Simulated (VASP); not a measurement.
# Fe: single point with revPBE

Fe:

```xyz
3
Lattice="3.7724 0.0000 0.0000 -1.8862 3.2670 0.0000 0.0000 0.0000 2.3711" Properties=species:S:1:pos:R:3 pbc="T T T"
Fe    0.0000    0.0000    0.0000
Fe    0.0000    2.1780    1.1855
Fe    1.8862    1.0890    1.1855
```

This isn't the form of Fe at room conditions, which is bcc.

```yaml
Program: VASP 6.6.1
Task: single point
Functional: revPBE
Potentials_or_basis: VASP PAW PBE potentials, release 64 (Fe)
Cutoff: 520 eV
k_mesh: 11 × 11 × 14
Occupations: fermi-dirac, width 0.1 eV
Spin: no spin polarisation
```

```yaml
Pressure: 25.3 GPa
Band_gap_on_the_k_mesh: zero (bands 12 and 13 overlap by 1.64 eV)
```

Stress tensor (GPa, compression positive):
```
26.16  0.00  0.00
 0.00 26.16  0.00
 0.00  0.00 23.50
```

Levels at points of the mesh, in eV from the Fermi level:
| k point | band 10 | band 11 | band 12 | band 13 | band 14 | band 15 |
| --- | --- | --- | --- | --- | --- | --- |
| (0.00, 0.00, 0.00) | -1.46 | -0.95 | -0.95 | -0.86 | -0.86 | 1.05 |
| (0.00, 0.00, 0.50) | -1.43 | 0.45 | 0.45 | 0.84 | 0.84 | 1.53 |

Run time: 93 s on 1 thread of Intel Xeon 8259CL, on a shared host, peak memory 0.18 GiB.

Caveat: the cell stands under pressure; the PAW data sets were made with another functional, which shifts forces and pressure a little; the run has no spin polarisation. Spin polarisation is off, so any magnetic state and its effect on volume and gap are missing.
